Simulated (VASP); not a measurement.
CdF2: elastic constants with PBE

Crystal: CdF2.

```
Cd F
1.0
     0.00000    2.74070    2.74070
     2.74070    0.00000    2.74070
     2.74070    2.74070    0.00000
Cd F
1 2
Direct
  0.00000 0.00000 0.00000
  0.25000 0.25000 0.25000
  0.75000 0.75000 0.75000
```

| Item | Value |
| --- | --- |
| Program | VASP 6.6.1 |
| Task | elastic constants |
| Functional | PBE |
| Potentials or basis | VASP PAW PBE potentials, release 64 (Cd, F) |
| Cutoff | 600 eV |
| k mesh | 8 × 8 × 8 |
| Occupations | gaussian, width 0.01 eV |
| Spin | no spin polarisation |
| Dipole correction | no |
| Ions in elastic constants | relaxed |
| Further INCAR settings | ALGO = Normal; EDIFF = 1e-08; IBRION = 6; POTIM = 0.015; NSW = 1; ISIF = 3 |

```yaml
Elastic_constants_C11_C12_C44: 164, 61, 18 GPa
Voigt_bulk_modulus: 95 GPa
Highest_phonon_frequency_at_Γ_LO-TO_splitting_left_out: 290 cm⁻¹
```

Phonon frequencies in cm⁻¹ (negative: imaginary):
| q point | frequencies |
| --- | --- |
| (0.000, 0.000, 0.000) | 0 0 0 204 204 204 290 290 290 |

Elastic tensor in Voigt notation (GPa, in the Cartesian axes of the cell as first typed):
```
164  61  61   0   0   0
 61 164  61   0   0   0
 61  61 164   0   0   0
  0   0   0  18   0   0
  0   0   0   0  18   0
  0   0   0   0   0  18
```

Clamped-ion elastic tensor (GPa):
```
164  61  61   0   0   0
 61 164  61   0   0   0
 61  61 164   0   0   0
  0   0   0  20   0   0
  0   0   0   0  20   0
  0   0   0   0   0  20
```

Run time: 5 min on 1 thread of Intel(R) Xeon(R) 6975P-C (Granite Rapids) (shared host), peak memory 0.34 GiB.
